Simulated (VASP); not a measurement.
Here is a VASP 6.6.1 calculation.

Contents of INCAR:

```
SYSTEM = Al18W
ALGO = Normal
EDIFF = 1E-6
ENCUT = 520
GGA = PE
ISIF = 2
ISMEAR = 0
IVDW = 12
LASPH = .TRUE.
LCHARG = .FALSE.
LREAL = Auto
LWAVE = .FALSE.
NBANDS = 49
NELM = 80
PREC = Accurate
SIGMA = 0.1
```

File KPOINTS:

```
k-points
0
G
  4 3 1
  0 0 0
```

The input POSCAR:

```
Al18W
1.0
    5.7275650000      0.0000000000      0.0000000000
    4.2956740000      7.4403250000      0.0000000000
    0.0000000000      0.0000000000     17.6765370000
Al W
18 1
Direct
    0.1666665958      0.1111111410      0.0565721668
    0.6666666831      0.1111111410      0.0565721668
    0.1666665712      0.4444444295      0.0565721668
    0.6666666585      0.4444444295      0.0565721668
    0.1666666204      0.7777778524      0.0565721668
    0.6666665331      0.7777778524      0.0565721668
   -0.1749136122      0.2190487647      0.1900234758
    0.3237310806      0.2228221213      0.1908303080
   -0.1744338667      0.5589789425      0.1837661415
    0.3256673356      0.5552437562      0.1872529105
   -0.1611159091      0.8873051916      0.1878494640
    0.3302590039      0.8926217605      0.1894762532
    0.0608286174      0.0304618414      0.3413907373
    0.5795245523     -0.0221673112      0.3211312261
   -0.0682303005      0.3711176595      0.3104148737
    0.4906360788      0.3322139826      0.3229534156
    0.0116073205      0.6567684879      0.3198636701
    0.4733484042      0.6822517834      0.3148809068
    0.2645398585      1.2113020601      0.4091170120
```

Potentials or basis: VASP PAW PBE potentials, release 64 (Al, W_sv).

Run with:

```bash
$ cat potpaw_PBE.64/Al/POTCAR potpaw_PBE.64/W_sv/POTCAR > POTCAR
$ mpirun -np 1 vasp_std > vasp.out
```

Question: Predict the largest force.

Answer: 0.140 eV/Å.

Question: Estimate the dispersion energy per atom.

Answer: -0.242 eV.

Question: Predict the band gap on the k mesh.

Answer: Zero (bands 34 and 35 overlap by 0.28 eV).

Forces in eV/Å, atoms in the order of the input:
```
Al   0.021 -0.084 -0.013
Al   0.019  0.032  0.019
Al   0.081  0.028 -0.054
Al  -0.103 -0.009  0.013
Al   0.106 -0.041  0.066
Al  -0.111  0.081 -0.030
Al  -0.004 -0.003 -0.003
Al   0.003  0.001  0.006
Al  -0.004 -0.002 -0.003
Al  -0.001 -0.005  0.001
Al   0.003  0.001  0.000
Al  -0.003  0.001 -0.008
Al   0.014 -0.007 -0.009
Al  -0.006 -0.006  0.006
Al  -0.008 -0.002 -0.004
Al  -0.006  0.010  0.003
Al  -0.006  0.004  0.013
Al  -0.004  0.001 -0.003
W    0.006  0.000  0.000
```

Caveat: there is no dipole correction, which matters where the two faces differ; spin-orbit coupling is left out, which moves the levels of the heavy elements.

Run time: the PBE+D3(BJ) single point behind this (19 atoms in its input) took 24 min of wall time on one MPI rank of Intel Xeon 8259CL. The host was shared, so the time is rough.
